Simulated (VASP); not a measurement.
Wanted: the native input for a VASP 6.6.1 run.

* Task: single point
* Functional: PBE-based screened hybrid with 25 % exact exchange
* Potentials or basis: VASP PAW PBE potentials, release 64 (Co, Si)
* Cutoff: 450 eV
* k mesh: 5 × 5 × 5
* Occupations: fermi-dirac, width 0.05 eV
* Spin: collinear spin, ferromagnetic start
* Starting moments: [2.0, 0.0] μB
* Dipole correction: no
* Grid for exact exchange (PRECFOCK): Normal
* Share of exact exchange: 0.25
* Second try: timeout
* Further INCAR settings: ALGO = Normal; EDIFF = 1e-06; NBANDS = 18
* Screening parameter: 0.3 1/Å

The system is CoSi.

```xyz
2
Lattice="2.8723 -0.0393 0.0097 -0.0393 2.7430 -0.0241 0.0097 -0.0241 2.8315" Properties=species:S:1:pos:R:3 pbc="T T T"
Co    2.6152    2.6710    2.5398
Si    1.6488    1.3484    1.6860
```

The input as run:

POSCAR

```
CoSi
1.0
    2.8722606400     -0.0393196700      0.0097061400
   -0.0393196700      2.7429921600     -0.0240786400
    0.0097061400     -0.0240786400      2.8315353700
Co Si
1 1
Direct
    0.9210680600      0.9948622900      0.9022598400
    0.5789319400      0.5051377100      0.5977401600
```

INCAR.step1

```
ALGO = Normal
EDIFF = 1E-5
ENCUT = 450
GGA = PE
GGA_COMPAT = False
ISIF = 2
ISMEAR = -1
ISPIN = 2
KPAR = 8
LASPH = True
LCHARG = False
LMAXMIX = 4
LORBIT = 11
LREAL = False
LWAVE = True
MAGMOM = 2 0
NBANDS = 18
NELM = 200
PREC = Accurate
SIGMA = 0.05
```

INCAR.step2

```
AEXX = 0.25
ALGO = Normal
EDIFF = 1E-6
ENCUT = 450
GGA = PE
GGA_COMPAT = False
HFSCREEN = 0.3
ISIF = 2
ISMEAR = -1
ISPIN = 2
ISTART = 1
KPAR = 8
LASPH = True
LCHARG = False
LHFCALC = True
LMAXMIX = 4
LORBIT = 11
LREAL = False
LWAVE = False
MAGMOM = 2 0
NBANDS = 18
NELM = 200
PREC = Accurate
PRECFOCK = Normal
SIGMA = 0.05
```

KPOINTS

```
k-points
0
Gamma
  5 5 5
```

Potentials or basis: VASP PAW PBE potentials, release 64 (Co, Si).

Run with:

```sh
$ cat potpaw_PBE.64/Co/POTCAR potpaw_PBE.64/Si/POTCAR > POTCAR
$ cp INCAR.step1 INCAR
$ mpirun -np 8 vasp_std > vasp.out
$ cp INCAR.step2 INCAR
$ mpirun -np 8 vasp_std > vasp.out
```

Results of the run:

```
Pressure                                              : 39.7 GPa
Largest force                                         : 8.447 eV/Å
Net moment                                            : 0.79 μB per cell
Site moments                                          : Co +0.83; Si -0.00 μB
Valence electrons inside the program's atomic spheres : Co 9.02; Si 1.76
```

Caveat: the k points lie up to 0.46 Å⁻¹ apart; the PAW data sets were made with another functional, which shifts forces and pressure a little.

Wall time 28 min on 8 MPI ranks on Intel(R) Xeon(R) Platinum 8259CL CPU @ 2.50GHz (Skylake/Cascade Lake) (shared host), peak memory 0.25 GiB a rank.
